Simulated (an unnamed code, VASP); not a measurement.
## SiC: VASP beside the unnamed code

```
Si C
1.0
     3.02949    0.00000    0.00000
    -1.51474    2.62361    0.00000
     0.00000    0.00000    5.10499
Si C
2 2
Direct
  0.33333 0.66667 0.00460
  0.66667 0.33333 0.50460
  0.33333 0.66667 0.39535
  0.66667 0.33333 0.89535
```

Alike in both runs: task single point; functional LDA; k mesh 12 × 12 × 6; occupations gaussian, width 0.05 eV; no spin polarisation.

|  | VASP | unnamed code |
| --- | --- | --- |
| version | VASP 6.6.1 | unnamed code |
| potentials or method | VASP PAW LDA potentials, release 64 (Si, C), cutoff 520 eV | scalar-relativistic, plane waves, PAW |
| valence electrons in the cell | 16 | 16 |

The unnamed code gave:

```
gap on the k mesh at the Fermi level (eV)                     : 2.22
least direct gap on the mesh (eV)                             : 4.36
pressure (GPa)                                                : 1.9
traceless stress, the component that is largest in VASP (GPa) : -13.88
rms of the force components (eV/Å)                            : 0.752
```

Question: Estimate VASP's values.

Answer: gap on the k mesh at the Fermi level (eV): 2.20; least direct gap on the mesh (eV): 4.34; pressure (GPa): 2.3; traceless stress, the component that is largest in VASP (GPa): -13.96; rms of the force components (eV/Å): 0.754.

LDA's correlation is that of Perdew and Zunger in VASP and of Perdew and Wang (1992) in the unnamed code. Atom by atom the forces differ by 0.002 eV/Å (rms over components).

Run times:

- unnamed code: 9.3 s of wall time on 1 thread of an Arm Neoverse N1, started by `dft run input.yaml --threads 1 --pin off --max-ram 2048MiB --backend cpu --events-out ev --progress --plain --runs-dir out`.

Each time is that of a single run on a shared host, so it is rough. A time includes anything else that the run computed. The unnamed code was a development build.
